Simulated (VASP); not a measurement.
# HfC (v.b) (Fm-3m) in VASP: single point with PBE

Aim: the single point of HfC (v.b) with PBE.

All numbers are computed with VASP 6.6.1; they aren't measurements. Logs are shortened: lines on timing, memory, paths and dates and some standing lists are left out, and cuts for length are marked.

## (1) The cell of the first run

The structure is cubic, space group Fm-3m (No. 225). Conventional cell: a = 4.652 Å, b = 4.652 Å, c = 4.652 Å, α = 90.00°, β = 90.00°, γ = 90.00°. Within 3.1 Å of Hf (site symmetry m-3m) lie 6 C at 2.33 Å. Within 3.1 Å of C (site symmetry m-3m) lie 6 Hf at 2.33 Å.

## (2) Single point, PBE

Contents of INCAR:

```
PREC = Accurate ; ENCUT = 600
EDIFF = 1E-6 ; ISMEAR = 0
SIGMA = 0.1 ; LREAL = F
LASPH = T ; NELM = 120
ALGO = Normal ; ISIF = 2
LWAVE = F ; LCHARG = F
GGA = PE ; NBANDS = 14
GGA_COMPAT = F
```

Contents of KPOINTS:

```
regular mesh
0
Gamma
  16 16 16
```

Contents of POSCAR:

```
HfC
1.0
    0.0000000000      2.3257875765      2.3257875765
    2.3257875765      0.0000000000      2.3257875765
    2.3257875765      2.3257875765      0.0000000000
Hf C
1 1
Direct
    0.0000000000      0.0000000000      0.0000000000
    0.5000000000      0.5000000000      0.5000000000
```

Potentials or basis: VASP PAW PBE potentials, release 64 (Hf_pv, C).

On the command line:

```bash
cat potpaw_PBE.64/Hf_pv/POTCAR potpaw_PBE.64/C/POTCAR > POTCAR
mpirun -np 1 vasp_std > vasp.out
```

OUTCAR:

```text
PREC = Accurate
   ENCUT = 600
   EDIFF = 1E-6
   ISMEAR = 0
   LREAL = F
   LASPH = T
   NELM = 120
   ISIF = 2
   GGA = PE

 ion  position               nearest neighbor table
   1  0.000  0.000  0.000-   2 2.33   2 2.33   2 2.33   2 2.33   2 2.33   2 2.33
   2  0.500  0.500  0.500-   1 2.33   1 2.33   1 2.33   1 2.33   1 2.33   1 2.33

  LATTYP: Found a face centered cubic cell.
 ALAT       =     4.6515751530

  Lattice vectors:

 A1 = (   0.0000000000,   2.3257875765,   2.3257875765)
 A2 = (   2.3257875765,   0.0000000000,   2.3257875765)
 A3 = (   2.3257875765,   2.3257875765,   0.0000000000)

Analysis of symmetry for initial positions (statically):
=====================================================================
 Subroutine PRICEL returns:
 Original cell was already a primitive cell.

 Routine SETGRP: Setting up the symmetry group for a
 face centered cubic supercell.

 Subroutine GETGRP returns: Found 48 space group operations
[... 9 lines left out ...]

 Routine SETGRP: Setting up the symmetry group for a
 face centered cubic supercell.

 Subroutine GETGRP returns: Found 48 space group operations
[... 11 lines left out ...]
                                     Primitive cell

  volume of cell :      25.1617

  direct lattice vectors                    reciprocal lattice vectors
     0.000000000  2.325787576  2.325787576    -0.214980940  0.214980940  0.214980940
     2.325787576  0.000000000  2.325787576     0.214980940 -0.214980940  0.214980940
     2.325787576  2.325787576  0.000000000     0.214980940  0.214980940 -0.214980940

  length of vectors
     3.289160334  3.289160334  3.289160334     0.372357911  0.372357911  0.372357911

  position of ions in fractional coordinates (direct lattice)
     0.000000000  0.000000000  0.000000000
     0.500000000  0.500000000  0.500000000

  ion indices of the primitive-cell ions
   primitive index   ion index
                 1           1
                 2           2

----------------------------------------------------------------------------------------

 KPOINTS: regular mesh

Automatic generation of k-mesh.
 Grid dimensions read from file:
 generate k-points for:   16   16   16

 Generating k-lattice:

  Cartesian coordinates                     Fractional coordinates (reciprocal lattice)
    -0.013436309  0.013436309  0.013436309     0.062500000  0.000000000  0.000000000
     0.013436309 -0.013436309  0.013436309     0.000000000  0.062500000  0.000000000
     0.013436309  0.013436309 -0.013436309     0.000000000  0.000000000  0.062500000

  Length of vectors
     0.023272369  0.023272369  0.023272369

  Shift w.r.t. Gamma in fractional coordinates (k-lattice)
     0.000000000  0.000000000  0.000000000

 Subroutine IBZKPT returns following result:
 ===========================================

 Found    145 irreducible k-points:

 Following reciprocal coordinates:
            Coordinates               Weight
  0.000000  0.000000  0.000000      1.000000
  0.062500  0.000000  0.000000      8.000000
  0.125000  0.000000  0.000000      8.000000
  0.187500  0.000000  0.000000      8.000000
  0.250000  0.000000  0.000000      8.000000
  0.312500  0.000000  0.000000      8.000000
[... 16 lines left out ...]
 -0.125000  0.062500  0.000000     24.000000
 -0.062500  0.062500  0.000000     12.000000
 [... further k-points ...]
   k-points           NKPTS =    145   k-points in BZ     NKDIM =    145   number of bands    NBANDS=     14
   number of dos      NEDOS =    301   number of ions     NIONS =      2
   total plane-waves  NPLWV =  21952
   dimension x,y,z NGX =    28 NGY =   28 NGZ =   28
   dimension x,y,z NGXF=    56 NGYF=   56 NGZF=   56
   ions per type =               1   1
   NGX,Y,Z   is equivalent  to a cutoff of  14.15, 14.15, 14.15 a.u.
   NGXF,Y,Z  is equivalent  to a cutoff of  28.30, 28.30, 28.30 a.u.
 SYSTEM =  unknown system
   PREC   = accura    normal or accurate (medium, high low for compatibility)
   ISTART =      0    job   : 0-new  1-cont  2-samecut
   ICHARG =      2    charge: 1-file 2-atom 10-const
   ISPIN  =      1    spin polarized calculation?
   LNONCOLLINEAR =      F non collinear calculations
   LSORBIT =      F    spin-orbit coupling
   LASPH  =      T    aspherical Exc in radial PAW
   ENCUT  =  600.0 eV  44.10 Ry    6.64 a.u.   6.57  6.57  6.57*2*pi/ulx,y,z
   NELM   =    120;   NELMIN=  2; NELMDL= -5     # of ELM steps
   EDIFF  = 0.1E-05   stopping-criterion for ELM
   LREAL  =      F    real-space projection
   EDIFFG = 0.1E-04   stopping-criterion for IOM
   NSW    =      0    number of steps for IOM
   IBRION =     -1    ionic relax: 0-MD 1-quasi-New 2-CG
   NFREE  =      0    steps in history (QN), initial steepest desc. (CG)
   ISIF   =      2    stress and relaxation
   ISYM   =      2    0-nonsym 1-usesym 2-fastsym
   POTIM  = 0.5000    time-step for ionic-motion
   TEBEG  =    0.0;   TEEND  =   0.0 temperature during run
   PSTRESS=    0.0 pullay stress
   NELECT =      14.0000    total number of electrons
   NUPDOWN=      -1.0000    fix difference up-down
   EMIN   =  10.00;   EMAX   =-10.00  energy-range for DOS
   EFERMI =   0.00;   METHOD = LEGACY
   ISMEAR =     0;   SIGMA  =   0.10  broadening in eV -4-tet -1-fermi 0-gaus
   EFERMI_NEDOS =   21; number of points for ismear=-14 and -15
   IALGO  =     38    algorithm
   IMIX   =      4    mixing-type and parameters
     AMIX     =   0.40;   BMIX     =  1.00
     AMIX_MAG =   1.60;   BMIX_MAG =  1.00
  volume/ion in A,a.u.               =      12.58        84.90
  Fermi-wavevector in a.u.,A,eV,Ry     =   1.346493  2.544503 24.667957  1.813044
  Thomas-Fermi vector in A             =   2.474321
   LORBIT       =      0    0 simple, 1 ext, 2 COOP (PROOUT), +10 PAW based schemes
   GGA     = PE    functional components
   LHFCALC =     F    Hartree Fock is set to
   AEXX    =    0.0000 exact exchange contribution
   IVDW    =     0    specifies the selected vdW correction
   LEPSILON=     F    determine dielectric tensor
   LRPA    =     F    only Hartree local field effects (RPA)
 non-spin polarized calculation
 Gauss-broadening in eV      SIGMA  =   0.10
  energy-cutoff  :      600.00
  volume of cell :       25.16
 maximum number of plane-waves:       872
   NGX = 13   NGY = 13   NGZ = 13

 number of electron      14.0000001 magnetization

 Free energy of the ion-electron system (eV)
  ---------------------------------------------------
  ext. energy  EPLUGINS =         0.00000000
  ---------------------------------------------------
  free energy    TOTEN  =       -21.04699373 eV

  energy without entropy =      -21.04486967  energy(sigma->0) =      -21.04593170

 E-fermi :   5.9241     XC(G=0): -12.2801

 val. band max:        5.9017599375   @ k =   0.4375   0.3750   0.0000
 cond. band min:       5.9271473627   @ k =   0.1250   0.1250   0.0000
 fundamental gap:      0.0253874252
 Fermi energy:         5.9240640155

 k-point     1 :       0.0000    0.0000    0.0000
  band No.  band energies     occupation
      1     -23.6321      2.00000
      2     -23.6321      2.00000
      3     -23.6321      2.00000
      4      -6.3589      2.00000
      5       6.9449      0.00000
      6       6.9449      0.00000
      7       6.9449      0.00000
      8       7.3362      0.00000
      9       7.3362      0.00000
     10       7.3362      0.00000
     11       9.3326      0.00000
     12       9.3326      0.00000
     13      12.7610      0.00000
     14      16.9431      0.00000

 k-point     2 :       0.0625    0.0000    0.0000
  band No.  band energies     occupation
      1     -23.6594      2.00000
      2     -23.6347      2.00000
      3     -23.6347      2.00000
      4      -6.2605      2.00000
      5       6.2009      0.00009
      6       6.4350      0.00000
      7       6.4350      0.00000
      8       7.5555      0.00000
      9       7.5555      0.00000
     10       7.8300      0.00000
     11       9.8269      0.00000
     12       9.8269      0.00000
     13      12.9885      0.00000
     14      17.2216      0.00000

 k-point     3 :       0.1250    0.0000    0.0000
  band No.  band energies     occupation
      1     -23.7366      2.00000
      2     -23.6422      2.00000
      3     -23.6422      2.00000
      4      -5.9734      2.00000
      5       5.1402      2.00000
      6       5.6362      1.99995
      7       5.6362      1.99995
      8       7.8927      0.00000
      9       7.8927      0.00000
     10       8.2498      0.00000
     11      10.8904      0.00000
     12      10.8904      0.00000
     13      13.5785      0.00000
     14      17.9947      0.00000
[... 324 lines left out ...]
 k-point    23 :      -0.1250    0.0625    0.0000
  band No.  band energies     occupation
      1     -23.7813      2.00000
      2     -23.6673      2.00000
      3     -23.6390      2.00000
      4      -5.7617      2.00000
      5       4.5722      2.00000
      6       5.1094      2.00000
      7       5.3648      2.00000
      8       7.7814      0.00000
      9       8.4288      0.00000
     10       8.6985      0.00000
     11      10.6658      0.00000
     12      12.0303      0.00000
     13      14.0447      0.00000
     14      18.5366      0.00000

 k-point    24 :      -0.0625    0.0625    0.0000
  band No.  band energies     occupation
      1     -23.6973      2.00000
      2     -23.6500      2.00000
      3     -23.6340      2.00000
      4      -6.1004      2.00000
      5       5.5578      2.00000
      6       5.8617      1.62223
      7       5.9795      0.43313
      8       7.4971      0.00000
      9       8.1473      0.00000
     10       8.1541      0.00000
     11       9.9201      0.00000
     12      10.8166      0.00000
     13      13.3628      0.00000
     14      17.6636      0.00000

 [... further k-points ...]

------------------------ aborting loop because EDIFF is reached ----------------------------------------

  FORCE on cell =-STRESS in cart. coord.  units (eV):
  Direction    XX          YY          ZZ          XY          YZ          ZX
  --------------------------------------------------------------------------------------
  -------------------------------------------------------------------------------------
  Total       -0.1205183     -0.1205183     -0.1205183      0.0000000      0.0000000     -0.0000000
  in kB       -7.6740286     -7.6740286     -7.6740286      0.0000000      0.0000000     -0.0000000
  external PRESSURE =      -7.6740286 kB  Pullay stress =       0.0000000 kB

 VOLUME and BASIS-vectors are now :
 -----------------------------------------------------------------------------
  energy-cutoff  :      600.00
  volume of cell :       25.16
      direct lattice vectors                 reciprocal lattice vectors
     0.000000000  2.325787576  2.325787576    -0.214980940  0.214980940  0.214980940
     2.325787576  0.000000000  2.325787576     0.214980940 -0.214980940  0.214980940
     2.325787576  2.325787576  0.000000000     0.214980940  0.214980940 -0.214980940

 POSITION                                       TOTAL-FORCE (eV/Angst)
 -----------------------------------------------------------------------------------
      0.00000      0.00000      0.00000         0.000000      0.000000      0.000000
      2.32579      2.32579      2.32579        -0.000000     -0.000000     -0.000000
 -----------------------------------------------------------------------------------
    total drift:                                0.000000      0.000000      0.000000

  FREE ENERGIE OF THE ION-ELECTRON SYSTEM (eV)
  ---------------------------------------------------
  free  energy   TOTEN  =       -21.0469937289 eV

  energy  without entropy=      -21.0448696739  energy(sigma->0) =      -21.04593170
```

It took 1.9 min on 1 thread of Intel Xeon 8259CL, shared host; peak memory 0.21 GiB.

What came out:

```yaml
Free_energy: -21.0470 eV
Pressure: -0.8 GPa
Band_gap_on_the_k_mesh: zero (band 7 reaches 6.94 eV, above the bottom of band 8 at 5.52 eV)
```

Levels at points of the mesh, in eV from the Fermi level:
```
           k point  band 4  band 5  band 6  band 7  band 8  band 9  band 10  band 11
(0.00, 0.00, 0.00)  -12.28    1.02    1.02    1.02    1.41    1.41     1.41     3.41
(0.50, 0.00, 0.00)   -8.55   -6.11   -2.96   -2.96    5.33    5.33     5.80     6.57
(0.50, 0.50, 0.00)  -10.38   -2.57   -1.75   -0.08   -0.08    5.32     6.75     6.75
```

Caveat: spin-orbit coupling is left out, which moves the levels of the heavy elements.
